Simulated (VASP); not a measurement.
**NaTiO2: single point with LDA**

The system is NaTiO2.

```
CELL_PARAMETERS angstrom
1.35033 0.77961 4.83906
-1.35033 0.77961 4.83906
0.00000 -1.55923 4.83906
ATOMIC_POSITIONS crystal
Na 0.00000 0.00000 0.00000
Ti 0.50000 0.50000 0.50000
O 0.76380 0.76380 0.76380
O 0.23620 0.23620 0.23620
```

```yaml
Program: VASP 6.6.1
Task: single point
Functional: LDA
Potentials_or_basis: VASP PAW LDA potentials, release 64 (Na_pv, Ti_sv, O)
Cutoff: 520 eV
k_mesh: 10 × 10 × 10
Occupations: fermi-dirac, width 0.03 eV
Spin: no spin polarisation
```

```yaml
Pressure: 92.9 GPa
Largest_force: 4.583 eV/Å
Band_gap_on_the_k_mesh: zero (an odd number of electrons rules out a gap without spin polarisation)
```

Forces on the atoms (eV/Å):
```
Na   0.000  0.000  0.000
Ti   0.000  0.000  0.000
O    0.000  0.000 -4.583
O    0.000  0.000  4.583
```

Stress tensor (GPa, compression positive):
```
91.57  0.00  0.00
 0.00 91.57  0.00
 0.00  0.00 95.59
```

Levels at points of the mesh, in eV from the Fermi level:
| k point | band 13 | band 14 | band 15 | band 16 | band 17 | band 18 | band 19 | band 20 |
| --- | --- | --- | --- | --- | --- | --- | --- | --- |
| (0.00, 0.00, 0.00) | -5.28 | -4.53 | -4.53 | 0.23 | 0.23 | 1.27 | 4.27 | 4.66 |
| (0.50, 0.00, 0.00) | -7.51 | -6.11 | -5.42 | -0.69 | 2.39 | 2.54 | 5.28 | 5.55 |
| (0.50, 0.50, 0.00) | -7.37 | -5.70 | -5.37 | -1.30 | 2.38 | 2.57 | 5.30 | 5.88 |
| (0.50, 0.50, 0.50) | -6.99 | -4.67 | -4.67 | 0.27 | 0.27 | 1.56 | 4.79 | 4.79 |

It took 2.5 min on 1 thread of Intel(R) Xeon(R) 6975P-C (Granite Rapids) (shared host), peak memory 0.26 GiB.

Caveat: the cell stands under pressure; an odd number of electrons without spin polarisation forces a metal; a magnetic or distorted state may lie lower; semilocal functionals often make such compounds metallic where correlation or magnetic order opens a gap, which also shifts bond lengths.
